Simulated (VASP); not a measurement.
Wanted: the native input for a VASP 6.6.1 run.

| Item | Value |
| --- | --- |
| Task | single point |
| Functional | PBE |
| Potentials or basis | VASP PAW PBE potentials, release 64 (Ti_sv, W_sv, N) |
| Cutoff | 600 eV |
| k mesh | 6 × 6 × 6 |
| Occupations | gaussian, width 0.1 eV |
| Spin | collinear spin |
| Starting moments | [1.0, 0.0, 0.0, 0.0, 0.0, 0.0] μB |
| Dipole correction | no |
| Further INCAR settings | ALGO = Normal; EDIFF = 1e-06; NBANDS = 40 |

The structure of TiW2N3 lies in POSCAR:

```
TiW2N3
1.0
    4.9661777152      0.0000000000      0.0000000000
   -2.4830888576      4.3008360610      0.0000000000
    0.0000000000      0.0000000000      2.8229257778
Ti W N
1 2 3
Direct
    0.0000000000      0.0000000000      0.5000000000
    0.6666666667      0.3333333333      0.5000000000
    0.3333333333      0.6666666667      0.5000000000
    0.6674662504      0.0000000000      0.0000000000
    0.3325337496      0.3325337496      0.0000000000
    0.0000000000      0.6674662504      0.0000000000
```

The input as run:

INCAR

```
SYSTEM = TiW2N3
PREC = Accurate
ENCUT = 600
EDIFF = 1E-6
ISMEAR = 0
SIGMA = 0.1
LREAL = .False.
LASPH = .True.
NELM = 200
ALGO = Normal
ISIF = 2
LWAVE = .False.
LCHARG = .False.
ISPIN = 2
MAGMOM = 1 0 0 0 0 0
LORBIT = 11
LMAXMIX = 4
GGA = PE
NBANDS = 40
GGA_COMPAT = .False.
```

KPOINTS

```
Automatic mesh
0
Gamma
  6 6 6
  0 0 0
```

Potentials or basis: VASP PAW PBE potentials, release 64 (Ti_sv, W_sv, N).

Launch:

```sh
$ cat potpaw_PBE.64/Ti_sv/POTCAR potpaw_PBE.64/W_sv/POTCAR potpaw_PBE.64/N/POTCAR > POTCAR
$ mpirun -np 1 vasp_std > vasp.out
```

Results of the run:

```yaml
Pressure: 1.1 GPa
Largest_force: 0.033 eV/Å
Net_moment: 0.00 μB per cell
Valence_electrons_inside_the_program's_atomic_spheres: Ti 10.44; W 12.09; N 3.71
```

Caveat: the k points lie up to 0.37 Å⁻¹ apart.

It took 3.7 min on 1 thread of Oxide Virtual Turin-like Processor (shared host), peak memory 0.27 GiB.
